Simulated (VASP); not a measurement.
**Zn4Se3S: single point with PBE**

Zn4Se3S:

```
CELL_PARAMETERS angstrom
5.66219 0.00044 0.00025
0.00041 5.66038 0.00030
-2.83106 -2.83011 5.65635
ATOMIC_POSITIONS crystal
Zn 0.38024 0.86348 0.24354
Zn 0.86341 0.38028 0.24345
Zn 0.13665 0.13660 0.75664
Zn 0.61974 0.61968 0.75643
Se 0.25004 0.75005 0.50000
Se 0.75010 0.25001 0.49997
Se 0.99988 0.99992 0.99998
S 0.49993 0.49998 0.00000
```

```
Program                : VASP 6.6.1
Task                   : single point
Functional             : PBE
Potentials or basis    : VASP PAW PBE potentials, release 64 (Zn, Se, S)
Cutoff                 : 520 eV
k mesh                 : 4 × 4 × 4
Occupations            : gaussian, width 0.1 eV
Spin                   : no spin polarisation
Dipole correction      : no
Further INCAR settings : ALGO = Normal; EDIFF = 1e-06; NBANDS = 46
```

| Item | Value |
| --- | --- |
| Pressure | 0.2 GPa |
| Largest force | 0.005 eV/Å |
| Band gap on the k mesh | 1.34 eV |

Forces on the atoms (eV/Å):
```
Zn   0.001 -0.003 -0.003
Zn  -0.003  0.001 -0.001
Zn   0.003  0.004  0.001
Zn  -0.001 -0.001  0.003
Se  -0.001  0.000  0.000
Se  -0.001  0.000  0.001
Se   0.001  0.000  0.000
S    0.000  0.000  0.000
```

Levels at points of the mesh, in eV from the valence-band top:
| k point | band 33 | band 34 | band 35 | band 36 | band 37 | band 38 | band 39 | band 40 |
| --- | --- | --- | --- | --- | --- | --- | --- | --- |
| (0.00, 0.00, 0.00) | -2.07 | 0.00 | 0.00 | 0.00 | 1.34 | 3.13 | 3.57 | 5.46 |
| (0.50, 0.00, 0.00) | -1.55 | -1.54 | -1.03 | -0.72 | 4.08 | 4.16 | 4.63 | 4.74 |
| (0.00, 0.50, 0.00) | -1.55 | -1.54 | -1.03 | -0.72 | 4.08 | 4.16 | 4.63 | 4.74 |
| (0.50, 0.50, 0.00) | -0.83 | -0.71 | -0.70 | -0.65 | 2.59 | 2.71 | 4.10 | 4.31 |
| (0.00, 0.00, 0.50) | -1.31 | -1.31 | -1.03 | -1.03 | 3.03 | 3.22 | 3.59 | 3.59 |
| (0.50, 0.00, 0.50) | -1.55 | -1.54 | -1.03 | -0.72 | 4.08 | 4.16 | 4.63 | 4.74 |
| (0.00, 0.50, 0.50) | -1.55 | -1.54 | -1.03 | -0.72 | 4.08 | 4.16 | 4.63 | 4.75 |
| (0.50, 0.50, 0.50) | -0.83 | -0.71 | -0.70 | -0.66 | 2.59 | 2.71 | 4.10 | 4.31 |

Run time: 3.4 min on 1 thread of Intel(R) Xeon(R) 6975P-C (Granite Rapids), with other jobs on the host, peak memory 0.45 GiB.
